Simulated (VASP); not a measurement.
Set up this calculation in VASP 6.6.1, as the native input.

```
Task                   : single point
Functional             : r2SCAN
Potentials or basis    : VASP PAW PBE potentials, release 64 (Sr_sv, Ti_sv, O)
Cutoff                 : 660 eV
k mesh                 : 8 × 8 × 8
Occupations            : gaussian, width 0.02 eV
Spin                   : no spin polarisation
Dipole correction      : no
Further INCAR settings : ALGO = Normal; EDIFF = 1e-06; NBANDS = 28
```

SrTiO3:

```
CELL_PARAMETERS angstrom
3.97784 0.00000 0.00000
0.00000 3.97784 0.00000
0.00000 0.00000 3.91130
ATOMIC_POSITIONS crystal
Sr 0.00000 0.00000 0.00000
Ti 0.50000 0.50000 0.50000
O 0.50000 0.50000 0.00000
O 0.50000 0.00000 0.50000
O 0.00000 0.50000 0.50000
```

The input as run:

POSCAR

```
SrTiO3
1.0
    3.9778368123      0.0000000000      0.0000000000
    0.0000000000      3.9778368123      0.0000000000
    0.0000000000      0.0000000000      3.9113039622
Sr Ti O
1 1 3
Direct
    0.0000000000      0.0000000000      0.0000000000
    0.5000000000      0.5000000000      0.5000000000
    0.5000000000      0.5000000000      0.0000000000
    0.5000000000      0.0000000000      0.5000000000
    0.0000000000      0.5000000000      0.5000000000
```

INCAR.step1

```
PREC = Accurate
ENCUT = 660
ISMEAR = 0
SIGMA = 0.02
LREAL = False
LASPH = True
NELM = 120
NBANDS = 28
GGA = PE
ALGO = Normal
EDIFF = 1E-5
LWAVE = True
LCHARG = False
GGA_COMPAT = False
```

INCAR.step2

```
PREC = Accurate
ENCUT = 660
EDIFF = 1E-6
ISMEAR = 0
SIGMA = 0.02
LREAL = False
LASPH = True
NELM = 120
ALGO = Normal
ISIF = 2
LWAVE = False
LCHARG = False
METAGGA = R2SCAN
LMIXTAU = True
NBANDS = 28
ISTART = 1
GGA_COMPAT = False
```

KPOINTS

```
regular mesh
0
Gamma
  8 8 8
```

Potentials or basis: VASP PAW PBE potentials, release 64 (Sr_sv, Ti_sv, O).

Run with:

```sh
$ cat potpaw_PBE.64/Sr_sv/POTCAR potpaw_PBE.64/Ti_sv/POTCAR potpaw_PBE.64/O/POTCAR > POTCAR
$ cp INCAR.step1 INCAR
$ mpirun -np 1 vasp_std > vasp.out
$ cp INCAR.step2 INCAR
$ mpirun -np 1 vasp_std > vasp.out
```

Results of the run:

* Pressure: -5.8 GPa
* Band gap on the k mesh: 2.16 eV (least direct gap 2.57 eV)

Caveat: the cell stands under tension; the PAW data sets were made with another functional, which shifts forces and pressure a little.

Wall time 16 min on 1 thread of Oxide Virtual Turin-like Processor (shared host), peak memory 0.31 GiB.
